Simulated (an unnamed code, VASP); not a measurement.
Al3B2As: VASP beside the unnamed code

```
Al B As
1.0
    -1.90183    1.90183    4.82140
     1.90183   -1.90183    4.82140
     1.90183    1.90183   -4.82140
Al B As
3 2 1
Direct
  0.75000 0.25000 0.50000
  0.50000 0.50000 0.00000
  0.25000 0.75000 0.50000
  0.69071 0.69071 0.00000
  0.30929 0.30929 0.00000
  0.00000 0.00000 0.00000
```

Change from the starting cell: species swapped into the CsLi2F3 type (I4/mmm, No. 139).

Alike in both runs: task relaxation of cell and atoms; functional PBE; k mesh 6 × 6 × 6; occupations gaussian, width 0.1 eV; no spin polarisation.

```csv
,VASP,unnamed code
version,VASP 6.6.1,unnamed code
potentials or method,"VASP PAW PBE potentials, release 64 (Al, B, As), cutoff 600 eV","scalar-relativistic, plane waves, PAW"
valence electrons in the cell,20,30
```

```tsv
	VASP	unnamed code	unnamed code less VASP
gap on the k mesh at the Fermi level, each at its own relaxed structure (eV)	none	none	-
relaxed volume (Å³/atom)	15.58	15.57	-0.008
relaxed cell length with the largest relative difference (Å)	6.904	6.906	+0.0021
```

A gap of «none» marks a metal or a gap that the smearing closes. VASP's potentials hold 20 valence electrons a cell and the unnamed code's 30, so a difference there can come from the potentials and not from the codes.

The k mesh is coarse, so the values compare programs but aren't converged. Noted on VASP's run: the volume moved by over 15 %.

Time and hardware:

- unnamed code: 51 s of wall time on 1 thread of an Arm Neoverse V1, started by `dft run input.yaml --threads 1 --pin off --max-ram 2560MiB --backend cpu --events-out ev --progress --plain --runs-dir out`.

Each time is that of a single run on a shared host, so it is rough. The unnamed code's time covers its whole relaxation, of 13 steps. The unnamed code was a development build. These times show the scale of the cost.
